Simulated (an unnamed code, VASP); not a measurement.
## Co: VASP beside the unnamed code

```
CELL_PARAMETERS angstrom
2.45116 0.00000 0.00000
-1.22558 2.12276 0.00000
0.00000 0.00000 3.96422
ATOMIC_POSITIONS crystal
Co 0.33333 0.66667 0.25000
Co 0.66667 0.33333 0.75000
```

Alike in both runs: functional PBEsol; k mesh 9 × 9 × 4; occupations gaussian, width 0.1 eV; collinear spin.

The unnamed code relaxed the structure, and its values are those at the end. VASP's run is a single point on that final structure, the one shown.

|  | VASP | unnamed code |
| --- | --- | --- |
| version | VASP 6.6.1 | unnamed code |
| potentials or method | VASP PAW PBE potentials, release 64 (Co_sv) | scalar-relativistic, plane waves, PAW |
| plane-wave cutoff (eV) | 690 | 420 |
| valence electrons in the cell | 34 | 34 |

```tsv
	VASP	unnamed code	unnamed code less VASP
gap on the k mesh at the Fermi level (eV)	none	none	-
pressure (GPa)	-1.3	0.2	+1.48
net moment per atom (μB)	1.50	1.50	+0.001
size of the moment on the site where the two differ most (μB)	1.56	1.57	+0.007
```

VASP's potentials were made for PBE, not for PBEsol. Site moments also hang on the region over which each program counts them. A gap of «none» marks a metal or a gap that the smearing closes.

The k mesh is coarse, so the values compare programs but aren't converged.
